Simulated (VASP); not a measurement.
Runs of VASP 6.6.1 on Ta. The structure is that of space group Fm-3m (No. 225), or close to it. The cells are those of the table. 

```csv
task,cell,cutoff (eV),gap on the mesh (eV),pressure (GPa)
single point,"a = 3.044 Å, angles 60.0°, 1 atom",500,none,-10.0
single point,"a = 3.044 Å, angles 60.0°, 1 atom",520,none,-10.0
single point,"a = 3.006 Å, angles 60.0°, 1 atom",500,none,-3.6
electric field gradients,"a = 2.925 Å, angles 60.0°, 1 atom",400,none,(a)
electric field gradients,"a = 3.044 Å, angles 60.0°, 1 atom",400,none,-10.0
```

Alike in all rows: level PBE; potentials or basis VASP PAW PBE potentials, release 64 (Ta_pv); no spin polarisation; k mesh 14 × 14 × 14; smearing fermi-dirac 0.05 eV.

Problem. Estimate the missing entries.

Solution. (a) 13.1.

Caveats: spin-orbit coupling is left out, which moves the levels of the heavy elements.

A k mesh can miss the band edges, and the runs leave out spin-orbit coupling on Ta.

A gap of «none» marks levels without a gap at the run's occupations.

Timing: 5 timed runs behind this took 20 to 30 s of wall time each (median 24 s), on one MPI rank of AMD EPYC 7R43 (Zen 3) or Intel Xeon 8259CL. Launch command: `mpirun -np 1 vasp_std > vasp.out`. The hosts were shared with other jobs, which can slow a run.
